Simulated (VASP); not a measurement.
# P (Cmce) in VASP: settings compared, part 2 of 2

VASP 6.6.1. Earlier steps stand in the parts before.

**5. Relaxation of cell and atoms, PBE exchange alone**

Input file INCAR:

```
PREC = Accurate ; ENCUT = 600
EDIFF = 1E-7 ; ISMEAR = -1
SIGMA = 0.05 ; LREAL = False
LASPH = True ; NELM = 80
ALGO = Normal ; ISIF = 3
LWAVE = False ; LCHARG = False
GGA = PE ; ALDAC = 0.0
AGGAC = 0.0 ; IBRION = 2
NSW = 60 ; EDIFFG = -0.01
```

Input file KPOINTS:

```
regular mesh
0
Gamma
  8 8 6
```

Input file POSCAR:

```
P
1.0
    1.6477431241     -5.4650377251      0.0000000000
    1.6477431241      5.4650377251      0.0000000000
    0.0000000000      0.0000000000      4.5436355900
P
4
Direct
    0.9041431300      0.0958568700      0.5888151700
    0.0958568700      0.9041431300      0.4111848300
    0.5958568700      0.4041431300      0.0888151700
    0.4041431300      0.5958568700      0.9111848300
```

Potentials or basis: VASP PAW PBE potentials, release 64 (P).

Started as:

```bash
cat potpaw_PBE.64/P/POTCAR > POTCAR
mpirun -np 1 vasp_std > vasp.out
```

OUTCAR:

```text
PREC = Accurate
   ENCUT = 600
   EDIFF = 1E-7
   ISMEAR = -1
   LREAL = False
   LASPH = True
   NELM = 80
   ISIF = 3
   GGA = PE
   IBRION = 2
   NSW = 60
   EDIFFG = -0.01

 ion  position               nearest neighbor table
   1  0.904  0.096  0.589-   4 2.20   4 2.20   2 2.25
   2  0.096  0.904  0.411-   3 2.20   3 2.20   1 2.25
   3  0.596  0.404  0.089-   2 2.20   2 2.20   4 2.25
   4  0.404  0.596  0.911-   1 2.20   1 2.20   3 2.25

  LATTYP: Found a base centered orthorhombic cell.
 ALAT       =     3.2954862482
 B/A-ratio  =     3.3166806435
 C/A-ratio  =     1.3787451222

  Lattice vectors:

 A1 = (   1.6477431241,  -5.4650377251,   0.0000000000)
 A2 = (   1.6477431241,   5.4650377251,   0.0000000000)
 A3 = (   0.0000000000,   0.0000000000,   4.5436355900)

Analysis of symmetry for initial positions (statically):
=====================================================================
 Subroutine PRICEL returns:
 Original cell was already a primitive cell.

 Routine SETGRP: Setting up the symmetry group for a
 base centered orthorhombic supercell.

 Subroutine GETGRP returns: Found  8 space group operations
 (whereof  4 operations were pure point group operations)
 out of a pool of  8 trial point group operations.

The static configuration has the point symmetry C_2h.
 The point group associated with its full space group is D_2h.

Analysis of symmetry for dynamics (positions and initial velocities):
=====================================================================
 Subroutine PRICEL returns:
 Original cell was already a primitive cell.

 Routine SETGRP: Setting up the symmetry group for a
 base centered orthorhombic supercell.

 Subroutine GETGRP returns: Found  8 space group operations
 (whereof  4 operations were pure point group operations)
 out of a pool of  8 trial point group operations.

The dynamic configuration has the point symmetry C_2h.
 The point group associated with its full space group is D_2h.

 Subroutine INISYM returns: Found  8 space group operations
 (whereof  4 operations are pure point group operations),
 and found     1 'primitive' translations

----------------------------------------------------------------------------------------
[... 126 lines left out ...]
   LEPSILON=     F    determine dielectric tensor
   LRPA    =     F    only Hartree local field effects (RPA)
 conjugate gradient relaxation of ions
 non-spin polarized calculation
  energy-cutoff  :      600.00
  volume of cell :       81.83
 maximum number of plane-waves:      2758
 NGX is ok and might be reduce to    48

--------------------------------------- Ionic step        1  -------------------------------------------

 number of electron      20.0000001 magnetization

 Free energy of the ion-electron system (eV)
  ---------------------------------------------------
  ext. energy  EPLUGINS =         0.00000000
  ---------------------------------------------------
  free energy    TOTEN  =       -15.70838128 eV

  energy without entropy =      -15.70818294  energy(sigma->0) =      -15.70828211

 E-fermi :   7.3904     XC(G=0):  -7.8085

 val. band max:        7.2781292904   @ k =   0.5000   0.5000   0.0000
 cond. band min:       7.5019816264   @ k =   0.5000   0.5000   0.0000
 fundamental gap:      0.2238523361
 Fermi energy:         7.3904399936

 k-point     1 :       0.0000    0.0000    0.0000
  band No.  band energies     occupation
      1      -8.4633      2.00000
      2      -5.7464      2.00000
      3      -2.5065      2.00000
      4       0.6128      2.00000
      5       2.3050      2.00000
      6       2.4974      2.00000
      7       3.2403      2.00000
      8       4.5301      2.00000
      9       4.6994      2.00000
     10       6.0690      2.00000
     11       7.9634      0.00002
     12       8.5168      0.00000
     13       9.3182      0.00000
     14      10.1383      0.00000
[... 498 lines left out ...]
  FREE ENERGIE OF THE ION-ELECTRON SYSTEM (eV)
  ---------------------------------------------------
  free  energy   TOTEN  =       -16.1922732554 eV

  energy  without entropy=      -16.1922461719  energy(sigma->0) =      -16.19225971

[... ionic steps 4 to 25 ...]

--------------------------------------- Ionic step       26  -------------------------------------------

 number of electron      19.9999995 magnetization

------------------------ aborting loop because EDIFF is reached ----------------------------------------
[... 71 lines left out ...]
--------------------------------------- Ionic step       28  -------------------------------------------

 number of electron      19.9999995 magnetization

 Free energy of the ion-electron system (eV)
  ---------------------------------------------------
  ext. energy  EPLUGINS =         0.00000000
  ---------------------------------------------------
  free energy    TOTEN  =       -16.46077372 eV

  energy without entropy =      -16.46077180  energy(sigma->0) =      -16.46077276

 E-fermi :   3.1067     XC(G=0):  -5.9299

 val. band max:        2.6177568984   @ k =   0.5000   0.5000   0.0000
 cond. band min:       3.5614967168   @ k =   0.5000   0.5000   0.0000
 fundamental gap:      0.9437398184
 Fermi energy:         3.1067312242

 k-point     1 :       0.0000    0.0000    0.0000
  band No.  band energies     occupation
      1     -11.1830      2.00000
      2      -9.2674      2.00000
      3      -6.3739      2.00000
      4      -2.5752      2.00000
      5      -2.2767      2.00000
      6      -0.9436      2.00000
      7      -0.3628      2.00000
      8       0.8273      2.00000
      9       1.2470      2.00000
     10       2.5213      1.99998
     11       3.7950      0.00000
     12       4.3795      0.00000
     13       4.7885      0.00000
     14       5.4820      0.00000
[... 422 lines left out ...]
  FREE ENERGIE OF THE ION-ELECTRON SYSTEM (eV)
  ---------------------------------------------------
  free  energy   TOTEN  =       -16.4607737155 eV

  energy  without entropy=      -16.4607717955  energy(sigma->0) =      -16.46077276

 reached required accuracy - stopping structural energy minimisation
```

OSZICAR:

```text
N       E                     dE             d eps       ncg     rms          rms(c)
DAV:   1     0.897908143976E+02    0.89791E+02   -0.93096E+03  2352   0.136E+03
DAV:   2    -0.101015018539E+02   -0.99892E+02   -0.97253E+02  3112   0.198E+02
DAV:   3    -0.157160699309E+02   -0.56146E+01   -0.55820E+01  3230   0.502E+01
[... 298 lines left out ...]
DAV:   3    -0.164607877998E+02    0.65135E-04   -0.12219E-04  2658   0.567E-02    0.160E-02
DAV:   4    -0.164607775686E+02    0.10231E-04   -0.25220E-05  2862   0.259E-02    0.694E-03
DAV:   5    -0.164607745034E+02    0.30653E-05   -0.19567E-06  3076   0.825E-03    0.182E-03
DAV:   6    -0.164607738146E+02    0.68877E-06   -0.61824E-07  2912   0.371E-03    0.754E-04
DAV:   7    -0.164607737155E+02    0.99127E-07   -0.57420E-08  1800   0.149E-03
  28 F= -.16460774E+02 E0= -.16460773E+02  d E =-.269194E-04
```

CONTCAR:

```text
P
   1.00000000000000
     1.7255883228652038   -7.4178563532125636    0.0000000000000000
     1.7255883228652038    7.4178563532125636   -0.0000000000000000
     0.0000000000000000    0.0000000000000000    5.1034883510619053
  P
     4
Direct
     0.9274257372637739    0.0725742627362259    0.5999249377058814
     0.0725742627362259    0.9274257372637739    0.4000750622941185
     0.5725742627362261    0.4274257372637743    0.0999249377058815
     0.4274257372637743    0.5725742627362261    0.9000750622941186

  0.00000000E+00  0.00000000E+00  0.00000000E+00
  0.00000000E+00  0.00000000E+00  0.00000000E+00
  0.00000000E+00  0.00000000E+00  0.00000000E+00
  0.00000000E+00  0.00000000E+00  0.00000000E+00
```

Wall time 46 min (1 thread of Intel Xeon Platinum 8488C (Sapphire Rapids), shared host); peak memory 0.33 GiB.

What came out:

```
Free energy                           : -16.4608 eV
Relaxed volume                        : 32.66 Å³/atom
Relaxed cell                          : a = 7.616 Å, b = 7.616 Å, c = 5.103 Å, α = 90.00°, β = 90.00°, γ = 153.81°
Space group after relaxing (to 0.1 Å) : Cmce (No. 64)
Energy gained by relaxing             : 188.1 meV/atom
Ionic steps                           : 28
Pressure after relaxing               : 0.0 GPa
Largest force after relaxing          : 0.008 eV/Å
Band gap on the k mesh                : 0.94 eV
```

Forces on the atoms (eV/Å):
```
P    0.000 -0.007 -0.004
P    0.000  0.007  0.004
P    0.000  0.007 -0.004
P    0.000 -0.007  0.004
```

Step by step:
| step | energy change (eV) | largest force (eV/Å) | pressure (GPa) | volume (Å³) |
| --- | --- | --- | --- | --- |
| 1 | 0.0000 | 0.7977 | 12.37 | 81.83 |
| 2 | -0.3951 | 0.9741 | -2.68 | 101.98 |
| 3 | -0.4839 | 0.5318 | 0.70 | 94.94 |
| 4 | -0.5331 | 0.3657 | 0.52 | 96.96 |
| 5 | -0.5685 | 0.4197 | 0.33 | 100.46 |
| 6 | -0.6044 | 0.3358 | 0.21 | 102.17 |
| 7 | -0.6692 | 0.1037 | -0.04 | 107.33 |
| 8 | -0.6193 | 0.4495 | -0.08 | 117.79 |
| 9 | -0.6791 | 0.0875 | -0.01 | 110.17 |
| 10 | -0.6926 | 0.0523 | 0.19 | 111.75 |
| 11 | -0.6962 | 0.1977 | 0.45 | 113.41 |
| 12 | -0.7093 | 0.1708 | -0.07 | 116.72 |
| 13 | -0.7165 | 0.1791 | -0.73 | 121.68 |
| 14 | -0.7299 | 0.1361 | -0.46 | 122.64 |
| 15 | -0.7432 | 0.1011 | 0.04 | 124.18 |
| 16 | -0.7283 | 0.3249 | 1.22 | 127.04 |
| 17 | -0.7445 | 0.1398 | 0.38 | 124.98 |
| 18 | -0.7501 | 0.0689 | 0.12 | 127.86 |
| 19 | -0.7502 | 0.1201 | -0.02 | 129.62 |
| 20 | -0.7504 | 0.0967 | 0.03 | 128.98 |
| 21 | -0.7520 | 0.0309 | -0.04 | 130.36 |
| 22 | -0.7521 | 0.0227 | -0.03 | 130.09 |
| 23 | -0.7522 | 0.0051 | 0.05 | 129.98 |
| 24 | -0.7522 | 0.0055 | 0.05 | 129.98 |
| 25 | -0.7523 | 0.0026 | 0.04 | 130.14 |
| 26 | -0.7524 | 0.0076 | 0.02 | 130.47 |
| 27 | -0.7524 | 0.0059 | 0.02 | 130.40 |
| 28 | -0.7524 | 0.0083 | -0.01 | 130.65 |

Final structure:
```yaml
crystal:
  lattice:
    - [1.72559, -7.41786, 0.00000]
    - [1.72559, 7.41786, 0.00000]
    - [0.00000, 0.00000, 5.10349]
  atoms:
    - { symbol: P, position: [0.92743, 0.07257, 0.59993] }
    - { symbol: P, position: [0.07257, 0.92743, 0.40008] }
    - { symbol: P, position: [0.57257, 0.42743, 0.09992] }
    - { symbol: P, position: [0.42743, 0.57257, 0.90008] }
```

Levels at points of the mesh, in eV from the valence-band top:
| k point | band 8 | band 9 | band 10 | band 11 | band 12 | band 13 |
| --- | --- | --- | --- | --- | --- | --- |
| (0.00, 0.00, 0.00) | -1.79 | -1.37 | -0.10 | 1.18 | 1.76 | 2.17 |
| (0.50, 0.00, 0.00) | -2.50 | -1.62 | -1.62 | 1.17 | 1.17 | 2.50 |
| (0.50, 0.50, 0.00) | -1.79 | -1.14 | 0.00 | 0.94 | 1.76 | 2.17 |
| (0.00, 0.00, 0.50) | -2.41 | -1.44 | -1.44 | 1.72 | 1.72 | 3.52 |
| (0.50, 0.00, 0.50) | -3.84 | -0.90 | -0.90 | 2.00 | 2.00 | 3.32 |
| (0.50, 0.50, 0.50) | -2.41 | -1.50 | -1.50 | 1.76 | 1.76 | 3.00 |

Caveat: the volume moved by over 15 % at a fixed basis, so the end points are rough. A k mesh can miss the band edges.

**6. Single point, PBE (21.28 Å³/atom)**

This run uses another cell than the first one, of 21.28 Å³/atom.

Input file INCAR:

```
  ALGO = Normal
  EDIFF = 1E-6
  ENCUT = 500
  GGA = PE
  GGA_COMPAT = F
  ISIF = 2
  ISMEAR = 0
  LASPH = T
  LCHARG = T
  LELF = T
  LREAL = F
  LVHAR = T
  LWAVE = F
  NBANDS = 18
  NELM = 120
  PREC = Accurate
  SIGMA = 0.01
```

Input file KPOINTS:

```
k-points
0
Gamma
  8 8 6
```

Input file POSCAR:

```
P
1.0
    1.6694264400     -5.5369543650      0.0000000000
    1.6694264400      5.5369543650      0.0000000000
    0.0000000000      0.0000000000      4.6034271300
P
4
Direct
    0.9041431300      0.0958568700      0.5888151700
    0.5958568700      0.4041431300      0.0888151700
    0.4041431300      0.5958568700      0.9111848300
    0.0958568700      0.9041431300      0.4111848300
```

Potentials or basis: VASP PAW PBE potentials, release 64 (P).

Started as:

```bash
cat potpaw_PBE.64/P/POTCAR > POTCAR
mpirun -np 1 vasp_std > vasp.out
```

Wall time 3.4 min (1 thread of Intel Xeon 8259CL, shared host); peak memory 0.27 GiB.

It converged, with:

- Free energy: -21.4958 eV
- Pressure: -1.1 GPa
- Largest force: 0.125 eV/Å
- Band gap on the k mesh: 0.19 eV

Forces on the atoms (eV/Å):
```
P    0.000 -0.115 -0.049
P    0.000  0.115 -0.049
P    0.000 -0.115  0.049
P    0.000  0.115  0.049
```

Stress tensor (GPa, compression positive):
```
-1.94  0.00  0.00
 0.00 -0.59  0.00
 0.00  0.00 -0.79
```

Levels at points of the mesh, in eV from the valence-band top:
```csv
k point,band 7,band 8,band 9,band 10,band 11,band 12,band 13,band 14
"(0.00, 0.00, 0.00)",-3.93,-2.63,-2.49,-1.14,0.63,1.06,1.85,2.75
"(0.50, 0.00, 0.00)",-3.28,-3.28,-2.56,-2.56,0.70,0.70,1.55,1.55
"(0.50, 0.50, 0.00)",-4.02,-2.35,-1.50,0.00,0.19,0.84,2.02,2.64
"(0.00, 0.00, 0.50)",-3.17,-3.17,-1.61,-1.61,1.35,1.35,2.86,2.86
"(0.50, 0.00, 0.50)",-5.16,-5.16,-1.75,-1.75,1.69,1.69,3.37,3.37
"(0.50, 0.50, 0.50)",-2.71,-2.71,-1.93,-1.93,1.38,1.38,2.51,2.51
```

A k mesh can miss the band edges.

**7. Overview**

```tsv
task	level	spin	cell	cutoff (eV)	smearing	gap on the mesh (eV)	pressure (GPa)	moment (μB)	largest force (eV/Å)
single point	PBE+D4	off	a = 5.708, b = 5.708, c = 4.544 Å, angles 90.0, 90.0, 146.4°, 4 atoms	520	fermi-dirac 0.05 eV	0.11	-1.1	-	0.30
single point	PBEsol	collinear	a = 5.592, b = 5.592, c = 4.451 Å, angles 90.0, 90.0, 146.4°, 4 atoms	520	gaussian 0.1 eV	0.05	4.5	0.00	0.84
single point	PBEsol	collinear	a = 5.631, b = 5.631, c = 4.482 Å, angles 90.0, 90.0, 146.4°, 4 atoms	520	gaussian 0.1 eV	0.03	2.6	0.00	0.63
relaxation of cell and atoms	PBE exchange alone	off	relaxed from a = 5.708, b = 5.708, c = 4.544 Å, angles 90.0, 90.0, 146.4°, 4 atoms	600	fermi-dirac 0.05 eV	0.94	0.0	-	0.01
single point	PBE	off	a = 5.783, b = 5.783, c = 4.603 Å, angles 90.0, 90.0, 146.4°, 4 atoms	500	gaussian 0.01 eV	0.19	-1.1	-	0.13
```

Alike in all rows: potentials or basis VASP PAW PBE potentials, release 64 (P); k mesh 8 × 8 × 6.

Caveats: the PAW data sets were made with another functional, which shifts forces and pressure a little (at least some runs); the cell stands under pressure (at least some runs); the volume moved by over 15 % at a fixed basis, so the end points are rough (at least some runs).

Total energies depend on the potentials used, so only differences within one code and one set of settings carry meaning.
